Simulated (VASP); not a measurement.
# Ti in VASP: single point with PBE

Aim: the single point of Ti with PBE.

Program: VASP 6.6.1. These are calculated values, not measurements. Logs are shortened: lines on timing, memory, paths and dates and some standing lists are left out, and cuts for length are marked.

## (1) The cell of the first run

The cell holds a slab with vacuum, 15 atoms: a = 5.900 Å, b = 5.900 Å, c = 27.029 Å, α = 90.00°, β = 90.00°, γ = 120.00°.

## (2) Single point, PBE (atoms taken out, then relaxed in part)

INCAR reads:

```
SYSTEM = Ti
  PREC = Accurate
  ENCUT = 520
  EDIFF = 1E-7
  ISMEAR = 0
  SIGMA = 0.1
  LREAL = Auto
  LASPH = .TRUE.
  NELM = 60
  ALGO = Normal
  ISIF = 2
  LWAVE = .FALSE.
  LCHARG = .TRUE.
  LDIPOL = .TRUE.
  IDIPOL = 3
  DIPOL = 0.5 0.5 0.490
  GGA = PE
  LELF = .TRUE.
  LVHAR = .TRUE.
  LVACPOTAV = .TRUE.
  NBANDS = 103
```

KPOINTS reads:

```
Automatic mesh
0
G
  6 6 1
  0 0 0
```

POSCAR reads:

```
Ti
1.0
    5.8999957225      0.0000000000      0.0000000000
   -2.9499978612      5.1095461779      0.0000000000
    0.0000000000      0.0000000000     27.0290001930
Ti
15
Direct
    0.3333333333      0.1666666667      0.3699729893
    0.3333333333      0.6666666667      0.3699729893
    0.8333333333      0.1666666667      0.3699729893
    0.8333333333      0.6666666667      0.3699729893
    0.1666666667      0.3333333333      0.4566576600
    0.1666666667      0.8333333333      0.4566576600
    0.6666666667      0.3333333333      0.4566576600
    0.6666666667      0.8333333333      0.4566576600
    0.3308547898      0.1691452102      0.5449568094
    0.3308547898      0.6617095797      0.5449568094
    0.8382904203      0.1691452102      0.5449568094
    0.8333333333      0.6666666667      0.5433247304
    0.1609720886      0.8304860443      0.6220847917
    0.6695139557      0.3390279114      0.6220847917
    0.6695139557      0.8304860443      0.6220847917
```

Potentials or basis: VASP PAW PBE potentials, release 64 (Ti_sv).

Run with:

```bash
$ cat potpaw_PBE.64/Ti_sv/POTCAR > POTCAR
$ mpirun -np 1 vasp_std > vasp.out
```

OUTCAR:

```text
SYSTEM = Ti
   PREC = Accurate
   ENCUT = 520
   EDIFF = 1E-7
   ISMEAR = 0
   LREAL = Auto
   LASPH = .TRUE.
   NELM = 60
   ISIF = 2
   GGA = PE

 ion  position               nearest neighbor table
   1  0.333  0.167  0.370-   5 2.90   6 2.90   7 2.90
   2  0.333  0.667  0.370-   6 2.90   5 2.90   8 2.90
   3  0.833  0.167  0.370-   7 2.90   8 2.90   5 2.90
   4  0.833  0.667  0.370-   8 2.90   7 2.90   6 2.90
   5  0.167  0.333  0.457-   1 2.90   2 2.90   3 2.90   9 2.92  10 2.92  11 2.92
   6  0.167  0.833  0.457-  12 2.90   2 2.90   1 2.90   4 2.90
   7  0.667  0.333  0.457-  12 2.90   3 2.90   4 2.90   1 2.90
   8  0.667  0.833  0.457-  12 2.90   4 2.90   3 2.90   2 2.90
   9  0.331  0.169  0.545-  13 2.71  14 2.71  10 2.91  11 2.91   5 2.92
  10  0.331  0.662  0.545-  13 2.71  15 2.71   9 2.91  11 2.91   5 2.92
  11  0.838  0.169  0.545-  14 2.71  15 2.71   9 2.91  10 2.91   5 2.92
  12  0.833  0.667  0.543-  15 2.71  14 2.71  13 2.71   8 2.90   7 2.90   6 2.90
  13  0.161  0.830  0.622-  12 2.71  10 2.71   9 2.71  15 2.90  14 2.90
  14  0.670  0.339  0.622-  12 2.71  11 2.71   9 2.71  15 2.90  13 2.90
  15  0.670  0.830  0.622-  12 2.71  11 2.71  10 2.71  14 2.90  13 2.90

  LATTYP: Found a hexagonal cell.
 ALAT       =     5.8999957225
 C/A-ratio  =     4.5811897948

  Lattice vectors:

 A1 = (   5.8999957225,   0.0000000000,   0.0000000000)
 A2 = (  -2.9499978612,   5.1095461779,   0.0000000000)
 A3 = (   0.0000000000,   0.0000000000,  27.0290001930)

Analysis of symmetry for initial positions (statically):
=====================================================================
 Subroutine PRICEL returns:
 Original cell was already a primitive cell.

 Routine SETGRP: Setting up the symmetry group for a
 hexagonal supercell.

 Subroutine GETGRP returns: Found  6 space group operations
 (whereof  2 operations were pure point group operations)
 out of a pool of 24 trial point group operations.

The static configuration has the point symmetry C_1h.
 The point group associated with its full space group is C_3v.

Analysis of symmetry for dynamics (positions and initial velocities):
=====================================================================
 Subroutine PRICEL returns:
 Original cell was already a primitive cell.

 Routine SETGRP: Setting up the symmetry group for a
 hexagonal supercell.

 Subroutine GETGRP returns: Found  6 space group operations
 (whereof  2 operations were pure point group operations)
 out of a pool of 24 trial point group operations.

The dynamic configuration has the point symmetry C_1h.
 The point group associated with its full space group is C_3v.

 Subroutine INISYM returns: Found  6 space group operations
 (whereof  2 operations are pure point group operations),
 and found     1 'primitive' translations

----------------------------------------------------------------------------------------

                                     Primitive cell

  volume of cell :     814.8244

  direct lattice vectors                    reciprocal lattice vectors
     5.899995722  0.000000000  0.000000000     0.169491648  0.097856049  0.000000000
    -2.949997861  5.109546178  0.000000000     0.000000000  0.195712098  0.000000000
     0.000000000  0.000000000 27.029000193     0.000000000  0.000000000  0.036997299

  length of vectors
     5.899995722  5.899995722 27.029000193     0.195712098  0.195712098  0.036997299

  position of ions in fractional coordinates (direct lattice)
     0.333333333  0.166666667  0.369972989
     0.333333333  0.666666667  0.369972989
     0.833333333  0.166666667  0.369972989
     0.833333333  0.666666667  0.369972989
     0.166666667  0.333333333  0.456657660
     0.166666667  0.833333333  0.456657660
     0.666666667  0.333333333  0.456657660
     0.666666667  0.833333333  0.456657660
     0.330854790  0.169145210  0.544956809
     0.330854790  0.661709580  0.544956809
     0.838290420  0.169145210  0.544956809
     0.833333333  0.666666667  0.543324730
     0.160972089  0.830486044  0.622084792
     0.669513956  0.339027911  0.622084792
     0.669513956  0.830486044  0.622084792

[... 31 lines left out ...]
     0.000000000  0.000000000  0.036997299     0.000000000  0.000000000  1.000000000

  Length of vectors
     0.032618683  0.032618683  0.036997299

  Shift w.r.t. Gamma in fractional coordinates (k-lattice)
     0.000000000  0.000000000  0.000000000

 Subroutine IBZKPT returns following result:
 ===========================================

 Found      7 irreducible k-points:

 Following reciprocal coordinates:
            Coordinates               Weight
  0.000000  0.000000  0.000000      1.000000
  0.166667  0.000000  0.000000      6.000000
  0.333333 -0.000000  0.000000      6.000000
  0.500000 -0.000000  0.000000      3.000000
  0.166667  0.166667  0.000000      6.000000
  0.333333  0.166667  0.000000     12.000000
  0.333333  0.333333  0.000000      2.000000
   k-points           NKPTS =      7   k-points in BZ     NKDIM =      7   number of bands    NBANDS=    103
   number of dos      NEDOS =    301   number of ions     NIONS =     15
   total plane-waves  NPLWV = 483840
   dimension x,y,z NGX =    48 NGY =   48 NGZ =  210
   dimension x,y,z NGXF=    96 NGYF=   96 NGZF=  420
   ions per type =              15
   NGX,Y,Z   is equivalent  to a cutoff of  13.53, 13.53, 12.92 a.u.
   NGXF,Y,Z  is equivalent  to a cutoff of  27.05, 27.05, 25.83 a.u.
 SYSTEM =  Ti
   PREC   = accura    normal or accurate (medium, high low for compatibility)
   ISTART =      0    job   : 0-new  1-cont  2-samecut
   ICHARG =      2    charge: 1-file 2-atom 10-const
   ISPIN  =      1    spin polarized calculation?
   LNONCOLLINEAR =      F non collinear calculations
   LSORBIT =      F    spin-orbit coupling
   LASPH  =      T    aspherical Exc in radial PAW
   ENCUT  =  520.0 eV  38.22 Ry    6.18 a.u.  10.97 10.97 50.26*2*pi/ulx,y,z
   NELM   =     60;   NELMIN=  2; NELMDL= -5     # of ELM steps
   EDIFF  = 0.1E-06   stopping-criterion for ELM
   LREAL  =      T    real-space projection
   EDIFFG = 0.1E-05   stopping-criterion for IOM
   NSW    =      0    number of steps for IOM
   IBRION =     -1    ionic relax: 0-MD 1-quasi-New 2-CG
   NFREE  =      0    steps in history (QN), initial steepest desc. (CG)
   ISIF   =      2    stress and relaxation
   ISYM   =      2    0-nonsym 1-usesym 2-fastsym
   POTIM  = 0.5000    time-step for ionic-motion
   TEBEG  =    0.0;   TEEND  =   0.0 temperature during run
   PSTRESS=    0.0 pullay stress
   NELECT =     180.0000    total number of electrons
   NUPDOWN=      -1.0000    fix difference up-down
   EMIN   =  10.00;   EMAX   =-10.00  energy-range for DOS
   EFERMI =   0.00;   METHOD = LEGACY
   ISMEAR =     0;   SIGMA  =   0.10  broadening in eV -4-tet -1-fermi 0-gaus
   EFERMI_NEDOS =   21; number of points for ismear=-14 and -15
   IALGO  =     38    algorithm
   IMIX   =      4    mixing-type and parameters
     AMIX     =   0.40;   BMIX     =  1.00
     AMIX_MAG =   1.60;   BMIX_MAG =  1.00
  volume/ion in A,a.u.               =      54.32       366.58
  Fermi-wavevector in a.u.,A,eV,Ry     =   0.989641  1.870150 13.325400  0.979389
  Thomas-Fermi vector in A             =   2.121254
   LORBIT       =      0    0 simple, 1 ext, 2 COOP (PROOUT), +10 PAW based schemes
   GGA     = PE    functional components
   LHFCALC =     F    Hartree Fock is set to
   AEXX    =    0.0000 exact exchange contribution
   IVDW    =     0    specifies the selected vdW correction
   LEPSILON=     F    determine dielectric tensor
   LRPA    =     F    only Hartree local field effects (RPA)
 non-spin polarized calculation
 Gauss-broadening in eV      SIGMA  =   0.10
  energy-cutoff  :      520.00
  volume of cell :      814.82
 maximum number of plane-waves:     21967
 NGX is ok and might be reduce to    48

 dipolmoment           0.000000      0.000000      0.025322 electrons x Angstroem

 number of electron     179.9999995 magnetization

 dipolmoment           0.000000      0.000000     -0.126314 electrons x Angstroem

 Free energy of the ion-electron system (eV)
  ---------------------------------------------------
  ext. energy  EPLUGINS =         0.00000000
  ---------------------------------------------------
  free energy    TOTEN  =      -108.97230731 eV

  energy without entropy =     -108.81851505  energy(sigma->0) =     -108.89541118

 E-fermi :  -0.0169     XC(G=0):  -4.5264

 val. band max:       -0.0170714958   @ k =   0.1667   0.1667   0.0000
 cond. band min:      -0.0067012079   @ k =   0.3333  -0.0000   0.0000
 fundamental gap:      0.0103702879
 Fermi energy:        -0.0169209476

 k-point     1 :       0.0000    0.0000    0.0000
  band No.  band energies     occupation
      1     -57.0197      2.00000
      2     -56.9579      2.00000
      3     -56.9369      2.00000
      4     -56.9369      2.00000
      5     -56.9197      2.00000
      6     -56.8559      2.00000
[... 724 lines left out ...]
    101       0.3940      0.00000
    102       0.4953      0.00000
 [bands above 102 left out]

------------------------ aborting loop because EDIFF is reached ----------------------------------------

  FORCE on cell =-STRESS in cart. coord.  units (eV):
  Direction    XX          YY          ZZ          XY          YZ          ZX
  --------------------------------------------------------------------------------------
  -------------------------------------------------------------------------------------
  Total       -8.1556815     -8.1556815     -6.7297611     -0.0000000      0.0000000     -0.0000000
  in kB      -16.0363983    -16.0363983    -13.2326317     -0.0000000      0.0000000     -0.0000000
  external PRESSURE =     -15.1018094 kB  Pullay stress =       0.0000000 kB

 VOLUME and BASIS-vectors are now :
 -----------------------------------------------------------------------------
  energy-cutoff  :      520.00
  volume of cell :      814.82
      direct lattice vectors                 reciprocal lattice vectors
     5.899995722  0.000000000  0.000000000     0.169491648  0.097856049  0.000000000
    -2.949997861  5.109546178  0.000000000     0.000000000  0.195712098  0.000000000
     0.000000000  0.000000000 27.029000193     0.000000000  0.000000000  0.036997299

 POSITION                                       TOTAL-FORCE (eV/Angst)
 -----------------------------------------------------------------------------------
      1.47500      0.85159     10.00000         0.004334     -0.002502      0.705005
     -0.00000      3.40636     10.00000         0.000000      0.005005      0.705005
      4.42500      0.85159     10.00000        -0.004334     -0.002502      0.705005
      2.95000      3.40636     10.00000        -0.000000      0.000000      0.720332
      0.00000      1.70318     12.34300        -0.000000      0.000000     -0.105904
     -1.47500      4.25796     12.34300         0.042443      0.024505     -0.883409
      2.95000      1.70318     12.34300        -0.000000     -0.049009     -0.883409
      1.47500      4.25796     12.34300        -0.042443      0.024505     -0.883409
      1.45306      0.86426     14.72964        -0.001196      0.000690     -0.007329
     -0.00000      3.38104     14.72964        -0.000000     -0.001381     -0.007329
      4.44693      0.86426     14.72964         0.001196      0.000690     -0.007329
      2.95000      3.40636     14.68552        -0.000000      0.000000      0.013009
     -1.50020      4.24341     16.81433        -0.006504     -0.003755     -0.023413
      2.95000      1.73228     16.81433         0.000000      0.007510     -0.023413
      1.50020      4.24341     16.81433         0.006504     -0.003755     -0.023413
 -----------------------------------------------------------------------------------
    total drift:                                0.000001     -0.000001      0.033359

  FREE ENERGIE OF THE ION-ELECTRON SYSTEM (eV)
  ---------------------------------------------------
  free  energy   TOTEN  =      -108.9723073104 eV

  energy  without entropy=     -108.8185150506  energy(sigma->0) =     -108.89541118

 vacuum level on the upper side and lower side of the slab         3.717         4.475
```

Run time: 42 min. Hardware: 1 thread of Intel Xeon Platinum 8488C (Sapphire Rapids), shared host; peak memory 1.1 GiB.

What came out:

| Quantity | Value |
| --- | --- |
| Free energy | -108.9723 eV |
| Largest force | 0.885 eV/Å |
| Band gap on the k mesh | zero (bands 90 and 91 overlap by 0.48 eV) |

Forces on the atoms (eV/Å):
```
Ti   0.004 -0.003  0.705
Ti   0.000  0.005  0.705
Ti  -0.004 -0.003  0.705
Ti   0.000  0.000  0.720
Ti   0.000  0.000 -0.106
Ti   0.042  0.025 -0.883
Ti   0.000 -0.049 -0.883
Ti  -0.042  0.025 -0.883
Ti  -0.001  0.001 -0.007
Ti   0.000 -0.001 -0.007
Ti   0.001  0.001 -0.007
Ti   0.000  0.000  0.013
Ti  -0.007 -0.004 -0.023
Ti   0.000  0.008 -0.023
Ti   0.007 -0.004 -0.023
```

Caveat: the cell differs from its parent crystal (atoms taken out, then relaxed in part).
